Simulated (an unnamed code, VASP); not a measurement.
**AgB2 in VASP and in the unnamed code**

```
Ag B
1.0
     3.00997    0.00000    0.00000
    -1.50498    2.60671    0.00000
     0.00000    0.00000    3.25076
Ag B
1 2
Direct
  0.00000 0.00000 0.00000
  0.33333 0.66667 0.50000
  0.66667 0.33333 0.50000
```

Alike in both runs: task relaxation of cell and atoms; functional PBEsol; k mesh 14 × 14 × 10; occupations gaussian, width 0.05 eV; no spin polarisation.

|  | VASP | unnamed code |
| --- | --- | --- |
| version | VASP 6.6.1 | unnamed code |
| potentials or method | VASP PAW PBE potentials, release 64 (Ag, B), cutoff 600 eV | scalar-relativistic, plane waves, PAW |
| valence electrons in the cell | 17 | 25 |

|  | VASP | unnamed code | unnamed code less VASP |
| --- | --- | --- | --- |
| gap on the k mesh at the Fermi level, each at its own relaxed structure (eV) | none | none | - |
| relaxed volume (Å³/atom) | 10.29 | 10.29 | +0.004 |
| relaxed cell length with the largest relative difference (Å) | 3.942 | 3.943 | +0.0008 |

VASP's potentials were made for PBE, not for PBEsol. A gap of «none» marks a metal or a gap that the smearing closes. VASP's potentials hold 17 valence electrons a cell and the unnamed code's 25, so a difference there can come from the potentials and not from the codes.

Noted on VASP's run: the volume moved by over 15 %.

How long it took:

|  | VASP | unnamed code |
| --- | --- | --- |
| wall time | not given | 6 s |
| run on | 1 core | 8 threads |
| processor | Intel Xeon 8259CL | Arm Neoverse V2 |
| launch command | `mpirun -np 1 vasp_std > vasp.out` | `dft run input.yaml --threads 8 --pin off --max-ram 15360MiB --backend cpu --events-out ev --progress --plain --runs-dir out` |

Each time is that of a single run on a shared host, so it is rough. The unnamed code's time covers its whole relaxation, of 11 steps. The unnamed code was a development build. These times show the scale of the cost.
